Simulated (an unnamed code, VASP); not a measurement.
One calculation of WS2, two programs

Contents of POSCAR:

```
WS2
1.0
    3.0849016993      0.0000000000      0.0000000000
   -1.5424508496      2.6716032398      0.0000000000
    0.0000000000      0.0000000000     30.8325707176
W S
1 2
Direct
    0.3333333333      0.6666666667      0.2918991116
    0.6666666667      0.3333333333      0.3435625034
    0.6666666667      0.3333333333      0.2402357198
```

The input INCAR.step1:

```
PREC     = Accurate       # precision mode
ENCUT    = 520            # plane-wave cutoff, eV
ISMEAR   = 0              # smearing method
SIGMA    = 0.01           # smearing width, eV
LREAL    = False          # projectors in reciprocal space
LASPH    = True           # aspherical terms in the spheres
NELM     = 60             # most SCF steps
LDIPOL   = True         
IDIPOL   = 3            
DIPOL    = 0.5 0.5 0.292
NBANDS   = 20             # bands
GGA      = PE             # functional
ALGO     = Normal         # electronic algorithm
EDIFF    = 1E-4           # SCF threshold, eV
LWAVE    = True           # write WAVECAR
LCHARG   = False          # write CHGCAR
```

INCAR.step2

```
PREC     = Accurate       # precision mode
ENCUT    = 520            # plane-wave cutoff, eV
EDIFF    = 1E-6           # SCF threshold, eV
ISMEAR   = 0              # smearing method
SIGMA    = 0.01           # smearing width, eV
LREAL    = False          # projectors in reciprocal space
LASPH    = True           # aspherical terms in the spheres
NELM     = 60             # most SCF steps
ALGO     = Normal         # electronic algorithm
ISIF     = 2              # what is computed and relaxed
LWAVE    = False          # write WAVECAR
LCHARG   = False          # write CHGCAR
LDIPOL   = True         
IDIPOL   = 3            
DIPOL    = 0.5 0.5 0.292
METAGGA  = R2SCAN         # meta-GGA
LMIXTAU  = True         
NBANDS   = 20             # bands
ISTART   = 1
```

Contents of KPOINTS:

```
regular mesh
0
Gamma
  12 12 1
```

Input for the unnamed code:

```yaml
crystal:
  lattice:
    - [3.0849016993, 0.0, 0.0]
    - [-1.5424508496, 2.6716032398, 0.0]
    - [0.0, 0.0, 30.8325707176]
  atoms:
    - { symbol: W, position: [0.3333333333, 0.6666666667, 0.2918991116] }
    - { symbol: S, position: [0.6666666667, 0.3333333333, 0.3435625034] }
    - { symbol: S, position: [0.6666666667, 0.3333333333, 0.2402357198] }
  periodic: [true, true, false]
kpoints:
  mp_grid: { grid: [12, 12, 1] }
  band_path:
    path:
      - [0.0, 0.0, 0.0]
      - [0.5, 0.0, 0.0]
      - [0.3333333333, 0.3333333333, 0.0]
      - [0.166667, 0.166667, 0.0]
    npoints: 1
hamiltonian:
  xc: r2scan
scf:
  occupations: { method: fixed }
  n_extra_bands: 4
output:
  forces: true
  stress: true
  eigenvalues: true
```

Change from the starting cell: hydrostatic strain -3.0%.

Alike in both runs: task single point; functional r2SCAN; k mesh 12 × 12 × 1; no spin polarisation.

|  | VASP | unnamed code |
| --- | --- | --- |
| version | VASP 6.6.1 | unnamed code |
| potentials or method | VASP PAW PBE potentials, release 64 (W_sv, S) | plane waves, PAW |
| plane-wave cutoff (eV) | 520 | 500 |
| occupations | gaussian, width 0.01 eV | fixed |
| valence electrons in the cell | 26 | 26 |

```tsv
	VASP	unnamed code	unnamed code less VASP
gap on the k mesh at the Fermi level (eV)	2.06	2.07	+0.007
rms of the force components (eV/Å)	0.015	0.002	-0.0129
```

VASP's potentials were made for PBE, not for r2SCAN. Atom by atom the forces differ by 0.013 eV/Å (rms over components).

Spin-orbit coupling is off throughout.

Time and hardware:

- unnamed code: 9.1 s of wall time on 2 threads of an AMD EPYC 7R13 (Zen 3), started by `dft run input.yaml --threads 2 --pin off --max-ram 20275MiB --backend cpu --events-out ev --progress --plain --runs-dir out`.

Each time is that of a single run on a shared host, so it is rough. A run may also have computed things that aren't shown. The unnamed code was a development build. These times show the scale of the cost.
